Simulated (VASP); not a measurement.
Wanted: the native input for a VASP 6.6.1 run.

```
Task                   : single point
Functional             : PBE
Dispersion             : D3(BJ)
Potentials or basis    : VASP PAW PBE potentials, release 64 (W_sv, S, Se)
Cutoff                 : 400 eV
k mesh                 : 12 × 12 × 1
Occupations            : gaussian, width 0.02 eV
Spin                   : no spin polarisation
Dipole correction      : yes
Further INCAR settings : ALGO = Normal; EDIFF = 1e-06; NBANDS = 20; NELMDL = -8
```

The structure of WSeS lies in POSCAR:

```
WSeS
1.0
    3.3500000000      0.0000000000      0.0000000000
   -1.6750000000      2.9011851027      0.0000000000
    0.0000000000      0.0000000000     32.0000000000
W S Se
1 1 1
Direct
    0.0000000000      0.0000000000      0.5017845932
    0.3333333333      0.6666666667      0.5491461738
    0.3333333333      0.6666666667      0.4490211738
```

These files were run (other wordings do the same):

INCAR

```
SYSTEM = WSeS
ALGO     = Normal         ! electronic algorithm
DIPOL    = 0.5 0.5 0.500
EDIFF    = 1E-6           ! SCF threshold, eV
ENCUT    = 400            ! plane-wave cutoff, eV
GGA      = PE             ! functional
GGA_COMPAT= .False.      
IDIPOL   = 3            
ISIF     = 2              ! what is computed and relaxed
ISMEAR   = 0              ! smearing method
IVDW     = 12             ! dispersion correction
LASPH    = .True.         ! aspherical terms in the spheres
LCHARG   = .False.        ! write CHGCAR
LDIPOL   = .True.       
LREAL    = .False.        ! projectors in reciprocal space
LWAVE    = .False.        ! write WAVECAR
NBANDS   = 20             ! bands
NELM     = 120            ! most SCF steps
NELMDL   = -8           
PREC     = Accurate       ! precision mode
SIGMA    = 0.02           ! smearing width, eV
```

KPOINTS

```
k-points
0
Gamma
  12 12 1
  0 0 0
```

Potentials or basis: VASP PAW PBE potentials, release 64 (W_sv, S, Se).

Command:

```sh
$ cat potpaw_PBE.64/W_sv/POTCAR potpaw_PBE.64/S/POTCAR potpaw_PBE.64/Se/POTCAR > POTCAR
$ mpirun -np 1 vasp_std > vasp.out
```

Results of the run:

```
Largest force              : 0.300 eV/Å
Band gap on the k mesh     : 1.15 eV (least direct gap 1.38 eV)
Dispersion energy per atom : -0.300 eV
```

Caveat: spin-orbit coupling is left out, which moves the levels of the heavy elements.

Run time: 2.8 min on 1 thread of Intel Xeon 8481C, on a shared host, peak memory 0.38 GiB.
